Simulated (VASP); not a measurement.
## SnO: single point with LDA

The system is SnO.

```xyz
4
Lattice="3.2883 0.0000 0.0000 0.0000 5.6752 0.0000 0.0000 0.0000 3.7192" Properties=species:S:1:pos:R:3 pbc="T T T"
Sn    0.0000    1.3386    1.9869
Sn    1.6441    4.3366    0.1273
O     0.0000    5.0070    2.6621
O     1.6441    0.6682    0.8025
```

```yaml
Program: VASP 6.6.1
Task: single point
Functional: LDA
Potentials_or_basis: VASP PAW LDA potentials, release 64 (Sn_d, O_h)
Cutoff: 1340 eV
k_mesh: 6 × 4 × 6
Occupations: gaussian, width 0.01 eV
Spin: no spin polarisation
Dipole_correction: no
Further_INCAR_settings: ALGO = Normal; EDIFF = 1e-06; NBANDS = 28
```

```
Pressure               : 0.3 GPa
Largest force          : 0.098 eV/Å
Band gap on the k mesh : 1.38 eV (least direct gap 2.07 eV)
```

Forces in eV/Å, atoms in the order of the input:
```
Sn   0.000  0.093  0.032
Sn   0.000 -0.093  0.032
O    0.000 -0.001 -0.032
O    0.000  0.001 -0.032
```

Stress tensor (GPa, compression positive):
```
0.32 0.00 0.00
0.00 0.40 0.00
0.00 0.00 0.20
```

Levels at points of the mesh, in eV from the valence-band top:
```csv
k point,band 16,band 17,band 18,band 19,band 20,band 21,band 22,band 23,band 24,band 25
"(0.00, 0.00, 0.00)",-4.37,-4.07,-2.88,-2.43,0.00,3.24,3.56,6.47,6.54,8.04
"(0.50, 0.00, 0.00)",-4.62,-2.99,-2.99,-1.34,-1.34,2.45,2.45,5.93,5.93,7.19
"(0.00, 0.50, 0.00)",-4.33,-3.99,-2.91,-2.11,-1.73,3.23,4.76,5.15,5.88,6.98
"(0.50, 0.50, 0.00)",-4.31,-2.97,-2.97,-1.25,-1.25,2.03,2.03,6.41,6.41,7.33
"(0.00, 0.00, 0.50)",-4.02,-3.46,-3.46,-1.51,-1.51,2.39,2.39,5.68,5.68,7.95
"(0.50, 0.00, 0.50)",-4.52,-3.87,-3.87,-1.36,-1.36,2.15,2.15,4.58,4.58,7.07
"(0.00, 0.50, 0.50)",-3.45,-3.32,-3.32,-1.60,-1.60,1.95,1.95,5.95,5.95,7.81
"(0.50, 0.50, 0.50)",-4.68,-4.15,-4.15,-0.56,-0.56,2.32,2.32,4.19,4.19,6.27
```

Wall time 4.2 min on 1 thread of Intel(R) Xeon(R) Platinum 8488C (Sapphire Rapids), on a shared host, peak memory 0.49 GiB.

Caveat: spin-orbit coupling is left out, which moves the levels of the heavy elements. A k mesh can miss the band edges.
